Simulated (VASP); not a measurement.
The system is Li2O.

```
O Li
1.0
     0.00000    2.27287    2.27287
     2.27287    0.00000    2.27287
     2.27287    2.27287    0.00000
O Li
1 2
Direct
  0.00000 0.00000 0.00000
  0.25000 0.25000 0.25000
  0.75000 0.75000 0.75000
```

Program: VASP 6.6.1. Alike in all runs: task single point; level PBE; potentials or basis VASP PAW PBE potentials, release 64 (O, Li_sv); no spin polarisation; cell as given; cutoff (eV) 750; smearing gaussian 0.01 eV.

Q: Order these runs on this cell by their band gap on the k mesh, lowest first.
A. k mesh 4 × 4 × 4
B. k mesh 2 × 2 × 2
C. k mesh 3 × 3 × 3

A: B (4.88 eV), A (5.07 eV), C (5.62 eV).

Caveats: all runs use coarse meshes.

A k mesh can miss the band edges, odd and even meshes differently.

Time and hardware: 3 timed runs behind this (PBE single point; inputs of 3 atoms) needed 2.5 to 13 s of wall time each, on one MPI rank of Intel Xeon 6975P-C (Granite Rapids) or Intel Xeon 8259CL. The hosts were shared with other jobs.
